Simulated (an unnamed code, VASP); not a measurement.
**Two plane-wave programs on C**

File INCAR:

```
ALGO = Normal
EDIFF = 1E-7
EDIFFG = -0.008
ENCUT = 520
GGA = PE
IBRION = 2
ISIF = 2
ISMEAR = 0
KPAR = 4
LASPH = T
LCHARG = F
LREAL = F
LWAVE = F
NELM = 60
NSW = 60
PREC = Accurate
SIGMA = 0.1
```

File KPOINTS:

```
k-points
0
Gamma
  24 24 6
```

File POSCAR:

```
C
1.0
    2.4665327983      0.0000000000      0.0000000000
   -1.2332663992      2.1360800626      0.0000000000
    0.5079268816      0.0000000000      8.4654480266
C
4
Direct
    0.0000000000      0.0000000000      0.2500000000
    0.0000000000      0.0000000000      0.7500000000
    0.3333333333      0.6666666667      0.2500000000
    0.6666666666      0.3333333333      0.7500000000
```

Input for the unnamed code:

```yaml
crystal:
  lattice:
    - [2.4665327983, 0.0, 0.0]
    - [-1.2332663992, 2.1360800626, 0.0]
    - [0.5079268816, 0.0, 8.4654480266]
  atoms:
    - { symbol: C, position: [0.0, 0.0, 0.25] }
    - { symbol: C, position: [0.0, 0.0, 0.75] }
    - { symbol: C, position: [0.3333333333, 0.6666666667, 0.25] }
    - { symbol: C, position: [0.6666666666, 0.3333333333, 0.75] }
basis:
  ecutwfc: 420
kpoints:
  mp_grid: { grid: [24, 24, 6] }
hamiltonian:
  xc: pbe
scf:
  occupations: { method: gaussian, width: 0.1 }
output:
  forces: true
  stress: true
  eigenvalues: true
relax:
  adjacent_minimum: "off"
  f_tol: 0.008
  max_steps: 40
```

Change from the starting cell: shear of c along a, cell held, atoms relaxed: +6.0 %.

Alike in both runs: task relaxation of the atoms; functional PBE; k mesh 24 × 24 × 6; occupations gaussian, width 0.1 eV; no spin polarisation.

```csv
,VASP,unnamed code
version,VASP 6.6.1,unnamed code
potentials or method,"VASP PAW PBE potentials, release 64 (C)","scalar-relativistic, plane waves, PAW"
plane-wave cutoff (eV),520,420
valence electrons in the cell,16,16
```

|  | VASP | unnamed code | unnamed code less VASP |
| --- | --- | --- | --- |
| gap on the k mesh at the Fermi level, each at its own relaxed structure (eV) | 0.01 | 0.01 | 0.000 |

The unnamed code's warnings: stress scf threshold loose.

Noted on VASP's run: the relaxation stopped at its first step, so nothing moved.

How long it took:

|  | unnamed code | VASP |
| --- | --- | --- |
| wall time | 52 s | not given |
| run on | 1 thread | 4 cores (one MPI rank each) |
| processor | Arm Neoverse V1 | Intel Xeon Platinum 8488C (Sapphire Rapids) |
| launch command | `dft run input.yaml --threads 1 --pin off --max-ram 2560MiB --backend cpu --events-out ev --progress --plain --runs-dir out` | `mpirun -np 4 vasp_std > vasp.out` |

Each run was timed once on a host shared with other jobs, which can slow it. The unnamed code's time covers its whole relaxation, of 2 steps. The unnamed code was a development build.
